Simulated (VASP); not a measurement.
Here is a VASP 6.6.1 calculation.

Contents of INCAR:

```
PREC = Accurate ; ENCUT = 500
EDIFF = 1E-6 ; ISMEAR = 0
SIGMA = 0.01 ; LREAL = F
LASPH = T ; NELM = 120
ALGO = Normal ; ISIF = 2
LWAVE = F ; LCHARG = T
LELF = T ; LVHAR = T
NBANDS = 16 ; GGA_COMPAT = F
```

File KPOINTS:

```
regular mesh
0
Gamma
  8 8 8
```

POSCAR

```
CdTe
1.0
    0.0000000000      3.2046108984      3.2046108984
    3.2046108984      0.0000000000      3.2046108984
    3.2046108984      3.2046108984      0.0000000000
Cd Te
1 1
Direct
    0.0000000000      0.0000000000      0.0000000000
    0.2500000000      0.2500000000      0.2500000000
```

Potentials or basis: VASP PAW LDA potentials, release 64 (Cd, Te).

Launch:

```sh
$ cat potpaw_LDA.64/Cd/POTCAR potpaw_LDA.64/Te/POTCAR > POTCAR
$ mpirun -np 1 vasp_std > vasp.out
```

Q: Predict the pressure.

A: 0.3 GPa.

Q: Predict the band gap on the k mesh.

A: 0.65 eV.

Caveat: semilocal functionals underestimate gaps, and a narrow one can read as zero; spin-orbit coupling is left out, which moves the levels of the heavy elements.

Time and hardware: the LDA single point behind this (2 atoms in its input) took 22 s of wall time on one MPI rank of Intel Xeon 8481C. The host was shared with other jobs.
